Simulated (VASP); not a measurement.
# H4C in VASP: single point with r2SCAN+D3(BJ)

Aim: the single point of H4C with r2SCAN+D3(BJ).

Everything below comes from runs of VASP 6.6.1. Logs are shortened: lines on timing, memory, paths and dates and some standing lists are left out, and cuts for length are marked.

## 1. The cell of the first run

The cell holds a disordered packing, 40 atoms: a = 7.683 Å, b = 7.683 Å, c = 7.683 Å, α = 90.00°, β = 90.00°, γ = 90.00°.

## 2. Single point, r2SCAN+D3(BJ)

POSCAR reads:

```
H4C
1.0
    7.6834750000      0.0000000000      0.0000000000
    0.0000000000      7.6834750000      0.0000000000
    0.0000000000      0.0000000000      7.6834750000
C H
8 32
Direct
    0.1110044609      0.7618167561      0.3492300034
    0.1033256437      0.4179228799      0.9050332044
    0.4495752248      0.1088569950      0.8528562922
    0.6059237519     -0.0861979768      0.2724158014
    0.9038228145      0.8502663183      0.7884062875
    0.8033344288      0.3909689301      0.2770621366
    0.4707375244      0.6549120027      0.6677317230
    0.2987710639      0.2943720127      0.3848258763
    0.1914888771      0.8723526790      0.3900969288
    0.0530098686      0.7074923781      0.4669111307
    0.1760141082      0.6536885979      0.2889968406
    0.0007028070      0.7981414659      0.2694093493
    0.0560423506      0.5093398495      1.0033611094
    0.0668187246      0.4570327879      0.7781895562
    0.0650096473      0.2830359961      0.9257399809
    0.2440562376      0.4165823407      0.8990333150
    0.3917237968      0.1677105737      0.9654225464
    0.3639889503      0.0199519098      0.7786971390
    0.5630395101      0.0322380173      0.8842743680
    0.4815659581      0.2122086686      0.7629230264
    0.5675947407     -0.0266025464      0.3906435565
    0.6664172136     -0.0049456789      0.1798535168
    0.4907414939     -0.1389605615      0.2132498642
    0.6873061993     -0.1946905534      0.3018035459
    0.9151848610      0.9478393565      0.8809034974
    0.8574635826      0.7291752755      0.8493813021
    1.0357292761      0.8243145191      0.7403941576
    0.8256550584      0.8926429773      0.6762304817
    0.7367629881      0.3838757854      0.1549559281
    0.8569039399      0.2658432545      0.3157946112
    0.7118914293      0.4163350567      0.3823139920
    0.9096535096      0.4855745610      0.2881248393
    0.5148061261      0.7338476406      0.7747796407
    0.3686092556      0.5788917124      0.7223814745
    0.5734905105      0.5764058580      0.6110776699
    0.4244954269      0.7321036380      0.5603454166
    0.3358636554      0.4161007877      0.4371329379
    0.2886974969      0.1998444714      0.4932924230
    0.4018364087      0.2386940805      0.3068663593
    0.1756757196      0.2925238906      0.3203368268
```

INCAR.step1 reads:

```
SYSTEM = H4C
ALGO = Normal ; EDIFF = 1E-5
ENCUT = 580 ; GGA = PE
GGA_COMPAT = .False. ; ISMEAR = -1
LASPH = .True. ; LCHARG = .False.
LREAL = Auto ; LWAVE = .True.
NBANDS = 58 ; NELM = 120
PREC = Accurate ; SIGMA = 0.05
```

INCAR.step2 reads:

```
SYSTEM = H4C
ALGO = Normal ; EDIFF = 1E-6
ENCUT = 580 ; GGA_COMPAT = .False.
ISIF = 2 ; ISMEAR = -1
ISTART = 1 ; IVDW = 12
LASPH = .True. ; LCHARG = .False.
LMIXTAU = .True. ; LREAL = Auto
LWAVE = .False. ; METAGGA = R2SCAN
NBANDS = 58 ; NELM = 120
PREC = Accurate ; SIGMA = 0.05
VDW_A1 = 0.49484001 ; VDW_A2 = 5.73083694
VDW_S6 = 1.0 ; VDW_S8 = 0.78981345
```

KPOINTS reads:

```
k-points
0
Gamma
  1 1 1
  0 0 0
```

Potentials or basis: VASP PAW PBE potentials, release 64 (C, H).

Launch:

```sh
cat potpaw_PBE.64/C/POTCAR potpaw_PBE.64/H/POTCAR > POTCAR
cp INCAR.step1 INCAR
mpirun -np 1 vasp_gam > vasp.out
cp INCAR.step2 INCAR
mpirun -np 1 vasp_gam > vasp.out
```

OUTCAR:

```text
SYSTEM = H4C
   EDIFF = 1E-6
   ENCUT = 580
   ISIF = 2
   ISMEAR = -1
   ISTART = 1
   IVDW = 12
   LASPH = .True.
   LREAL = Auto
   METAGGA = R2SCAN
   NELM = 120
   PREC = Accurate
 IVDW          = 12

 ion  position               nearest neighbor table
   1  0.111  0.762  0.349-  11 1.07  12 1.08  10 1.09   9 1.10
   2  0.103  0.418  0.905-  14 1.06  16 1.08  15 1.09  13 1.09
   3  0.450  0.109  0.853-  17 1.07  19 1.08  20 1.08  18 1.11
   4  0.606  0.914  0.272-  22 1.05  21 1.06  24 1.07  23 1.07
   5  0.904  0.850  0.788-  25 1.04  27 1.10  28 1.10  26 1.10
   6  0.803  0.391  0.277-  29 1.07  30 1.09  31 1.09  32 1.10
   7  0.471  0.655  0.668-  34 1.06  36 1.08  33 1.08  35 1.08
   8  0.299  0.294  0.385-  37 1.06  40 1.07  39 1.08  38 1.11
   9  0.191  0.872  0.390-   1 1.10
  10  0.053  0.707  0.467-   1 1.09
  11  0.176  0.654  0.289-   1 1.07
  12  0.001  0.798  0.269-   1 1.08
  13  0.056  0.509  0.003-   2 1.09
  14  0.067  0.457  0.778-   2 1.06
[... 24 lines left out ...]
  39  0.402  0.239  0.307-   8 1.08
  40  0.176  0.293  0.320-   8 1.07

  LATTYP: Found a simple cubic cell.
 ALAT       =     7.6834750000

  Lattice vectors:

 A1 = (   7.6834750000,   0.0000000000,   0.0000000000)
 A2 = (   0.0000000000,   7.6834750000,   0.0000000000)
 A3 = (   0.0000000000,   0.0000000000,   7.6834750000)

Analysis of symmetry for initial positions (statically):
=====================================================================
 Subroutine PRICEL returns:
 Original cell was already a primitive cell.

 Routine SETGRP: Setting up the symmetry group for a
 simple cubic supercell.

 Subroutine GETGRP returns: Found  1 space group operations
 (whereof  1 operations were pure point group operations)
 out of a pool of 48 trial point group operations.

The static configuration has the point symmetry C_1 .

Analysis of symmetry for dynamics (positions and initial velocities):
=====================================================================
 Subroutine PRICEL returns:
 Original cell was already a primitive cell.

 Routine SETGRP: Setting up the symmetry group for a
 simple cubic supercell.

 Subroutine GETGRP returns: Found  1 space group operations
 (whereof  1 operations were pure point group operations)
 out of a pool of 48 trial point group operations.

The dynamic configuration has the point symmetry C_1 .

 Subroutine INISYM returns: Found  1 space group operations
 (whereof  1 operations are pure point group operations),
 and found     1 'primitive' translations

----------------------------------------------------------------------------------------

                                     Primitive cell

  volume of cell :     453.6000

  direct lattice vectors                    reciprocal lattice vectors
     7.683475000  0.000000000  0.000000000     0.130149444  0.000000000  0.000000000
     0.000000000  7.683475000  0.000000000     0.000000000  0.130149444  0.000000000
     0.000000000  0.000000000  7.683475000     0.000000000  0.000000000  0.130149444

  length of vectors
     7.683475000  7.683475000  7.683475000     0.130149444  0.130149444  0.130149444

  position of ions in fractional coordinates (direct lattice)
     0.111004461  0.761816756  0.349230003
     0.103325644  0.417922880  0.905033204
     0.449575225  0.108856995  0.852856292
     0.605923752  0.913802023  0.272415801
     0.903822815  0.850266318  0.788406288
     0.803334429  0.390968930  0.277062137
[... 32 lines left out ...]
     0.401836409  0.238694080  0.306866359
     0.175675720  0.292523891  0.320336827

  ion indices of the primitive-cell ions
   primitive index   ion index
                 1           1
                 2           2
                 3           3
                 4           4
                 5           5
                 6           6
[... 32 lines left out ...]
                39          39
                40          40

----------------------------------------------------------------------------------------

 KPOINTS: k-points

Automatic generation of k-mesh.
 Grid dimensions read from file:
 generate k-points for:    1    1    1

 Generating k-lattice:

  Cartesian coordinates                     Fractional coordinates (reciprocal lattice)
     0.130149444  0.000000000  0.000000000     1.000000000  0.000000000  0.000000000
     0.000000000  0.130149444  0.000000000     0.000000000  1.000000000  0.000000000
     0.000000000  0.000000000  0.130149444     0.000000000  0.000000000  1.000000000

  Length of vectors
     0.130149444  0.130149444  0.130149444

  Shift w.r.t. Gamma in fractional coordinates (k-lattice)
     0.000000000  0.000000000  0.000000000

 Subroutine IBZKPT returns following result:
 ===========================================

 Found      1 irreducible k-points:

 Following reciprocal coordinates:
            Coordinates               Weight
  0.000000  0.000000  0.000000      1.000000
   k-points           NKPTS =      1   k-points in BZ     NKDIM =      1   number of bands    NBANDS=     58
   number of dos      NEDOS =    301   number of ions     NIONS =     40
   total plane-waves  NPLWV = 216000
   dimension x,y,z NGX =    60 NGY =   60 NGZ =   60
   dimension x,y,z NGXF=   120 NGYF=  120 NGZF=  120
   ions per type =               8  32
   NGX,Y,Z   is equivalent  to a cutoff of  12.98, 12.98, 12.98 a.u.
   NGXF,Y,Z  is equivalent  to a cutoff of  25.96, 25.96, 25.96 a.u.
 SYSTEM =  H4C
   PREC   = accura    normal or accurate (medium, high low for compatibility)
   ISTART =      1    job   : 0-new  1-cont  2-samecut
   ICHARG =      0    charge: 1-file 2-atom 10-const
   ISPIN  =      1    spin polarized calculation?
   LNONCOLLINEAR =      F non collinear calculations
   LSORBIT =      F    spin-orbit coupling
   LASPH  =      T    aspherical Exc in radial PAW
   ENCUT  =  580.0 eV  42.63 Ry    6.53 a.u.  15.09 15.09 15.09*2*pi/ulx,y,z
   NELM   =    120;   NELMIN=  2; NELMDL=  0     # of ELM steps
   EDIFF  = 0.1E-05   stopping-criterion for ELM
   LREAL  =      T    real-space projection
   EDIFFG = 0.1E-04   stopping-criterion for IOM
   NSW    =      0    number of steps for IOM
   IBRION =     -1    ionic relax: 0-MD 1-quasi-New 2-CG
   NFREE  =      0    steps in history (QN), initial steepest desc. (CG)
   ISIF   =      2    stress and relaxation
   ISYM   =      2    0-nonsym 1-usesym 2-fastsym
   POTIM  = 0.5000    time-step for ionic-motion
   TEBEG  =    0.0;   TEEND  =   0.0 temperature during run
   PSTRESS=    0.0 pullay stress
   NELECT =      64.0000    total number of electrons
   NUPDOWN=      -1.0000    fix difference up-down
   EMIN   =  10.00;   EMAX   =-10.00  energy-range for DOS
   EFERMI =   0.00;   METHOD = LEGACY
   ISMEAR =    -1;   SIGMA  =   0.05  broadening in eV -4-tet -1-fermi 0-gaus
   EFERMI_NEDOS =   21; number of points for ismear=-14 and -15
   IALGO  =     38    algorithm
   IMIX   =      4    mixing-type and parameters
     AMIX     =   0.40;   BMIX     =  1.00
     AMIX_MAG =   1.60;   BMIX_MAG =  1.00
  volume/ion in A,a.u.               =      11.34        76.53
  Fermi-wavevector in a.u.,A,eV,Ry     =   0.852270  1.610557  9.882781  0.726364
  Thomas-Fermi vector in A             =   1.968532
   LORBIT       =      0    0 simple, 1 ext, 2 COOP (PROOUT), +10 PAW based schemes
   METAGGA = R2SCAN    functional components
   LHFCALC =     F    Hartree Fock is set to
   AEXX    =    0.0000 exact exchange contribution
   IVDW    =    12    specifies the selected vdW correction
   LEPSILON=     F    determine dielectric tensor
   LRPA    =     F    only Hartree local field effects (RPA)
 non-spin polarized calculation
  energy-cutoff  :      580.00
  volume of cell :      453.60
 maximum number of plane-waves:      7182
   NGX = 31   NGY = 31   NGZ = 31

 number of electron      64.0000006 magnetization

 Free energy of the ion-electron system (eV)
  ---------------------------------------------------
  ext. energy  EPLUGINS =         0.00000000
  ---------------------------------------------------
  free energy    TOTEN  =      -199.41366167 eV

  energy without entropy =     -199.41366167  energy(sigma->0) =     -199.41366167

 E-fermi :  -5.6009     XC(G=0):  -5.9351

 val. band max:       -6.8665525655   @ k =   0.0000   0.0000   0.0000
 cond. band min:       1.2188767001   @ k =   0.0000   0.0000   0.0000
 fundamental gap:      8.0854292657
 Fermi energy:        -5.6009003772

 k-point     1 :       0.0000    0.0000    0.0000
  band No.  band energies     occupation
      1     -16.2443      2.00000
      2     -15.9818      2.00000
      3     -15.9175      2.00000
      4     -15.8712      2.00000
      5     -15.8325      2.00000
      6     -15.7729      2.00000
[... 36 lines left out ...]
     43       4.5480      0.00000
     44       4.6960      0.00000
 [bands above 44 left out]

------------------------ aborting loop because EDIFF is reached ----------------------------------------

 Edisp (eV)   -0.58163

 E8    (eV) :    -0.0874

  FORCE on cell =-STRESS in cart. coord.  units (eV):
  Direction    XX          YY          ZZ          XY          YZ          ZX
  --------------------------------------------------------------------------------------
  -------------------------------------------------------------------------------------
  Total       4.63355     3.72803     3.36070    -0.44597     0.40238     0.11013
  in kB      16.36632    13.16790    11.87047    -1.57523     1.42127     0.38900
  external pressure =       13.80 kB  Pullay stress =        0.00 kB

 VOLUME and BASIS-vectors are now :
 -----------------------------------------------------------------------------
  energy-cutoff  :      580.00
  volume of cell :      453.60
      direct lattice vectors                 reciprocal lattice vectors
     7.683475000  0.000000000  0.000000000     0.130149444  0.000000000  0.000000000
     0.000000000  7.683475000  0.000000000     0.000000000  0.130149444  0.000000000
     0.000000000  0.000000000  7.683475000     0.000000000  0.000000000  0.130149444

 POSITION                                       TOTAL-FORCE (eV/Angst)
 -----------------------------------------------------------------------------------
      0.85290      5.85340      2.68330        -0.695661     -0.090036      0.904661
      0.79390      3.21110      6.95380         0.592577     -0.369799      0.540542
      3.45430      0.83640      6.55290        -0.200335     -0.577078     -1.120510
      4.65560      7.02118      2.09310        -0.609405     -1.043501     -0.177125
      6.94450      6.53300      6.05770         0.384284     -1.631296     -1.482501
      6.17240      3.00400      2.12880         0.476547     -0.135291      1.574533
[... 32 lines left out ...]
      3.08750      1.83400      2.35780         0.113810      0.211682     -0.515541
      1.34980      2.24760      2.46130        -0.448080      0.272251     -0.507633
 -----------------------------------------------------------------------------------
    total drift:                                0.002349     -0.000300     -0.001456

  FREE ENERGIE OF THE ION-ELECTRON SYSTEM (eV)
  ---------------------------------------------------
  free  energy   TOTEN  =      -199.9952880697 eV

  energy  without entropy=     -199.9952880697  energy(sigma->0) =     -199.99528807
```

It took 5 min on 1 thread of AMD EPYC (Zen 3), shared host; peak memory 0.5 GiB.

What came out:

* Free energy: -199.9953 eV
* Pressure: 1.4 GPa
* Largest force: 2.240 eV/Å
* Band gap on the k mesh: 8.09 eV
* Dispersion energy per atom: -0.015 eV

Forces on the atoms (eV/Å):
```
C   -0.696 -0.090  0.905
C    0.593 -0.370  0.541
C   -0.200 -0.577 -1.121
C   -0.609 -1.044 -0.177
C    0.384 -1.631 -1.483
C    0.477 -0.135  1.575
C    0.376  0.109 -0.246
C    0.316 -2.018  0.919
H   -0.032 -0.312 -0.493
H    0.022  0.033  0.150
H    0.694  0.005 -0.352
H    0.042  0.410 -0.288
H    0.056 -0.331 -0.147
H   -0.723  0.386 -1.014
H   -0.305  0.145  0.229
H    0.301  0.141  0.423
H   -0.364 -0.186  0.451
H   -0.125  0.403  0.630
H    0.378  0.106  0.221
H    0.368  0.248 -0.159
H   -0.062  0.821  0.784
H    0.598  0.978 -0.494
H   -0.542 -0.178 -0.294
H    0.632 -0.599  0.199
H   -0.076  1.521  1.389
H   -0.162  0.428 -0.321
H   -0.142 -0.010  0.033
H   -0.010 -0.228  0.446
H   -0.046  0.132 -0.575
H    0.148 -0.286 -0.417
H   -0.261  0.340 -0.136
H   -0.408 -0.076 -0.455
H    0.516  0.406  0.005
H   -0.638 -0.711 -0.127
H    0.208 -0.275  0.399
H   -0.396  0.472 -0.070
H    0.138  1.016  0.228
H   -0.115  0.473 -0.133
H    0.114  0.212 -0.516
H   -0.448  0.272 -0.508
```

Caveat: the k points lie up to 0.82 Å⁻¹ apart; the PAW data sets were made with another functional, which shifts forces and pressure a little.
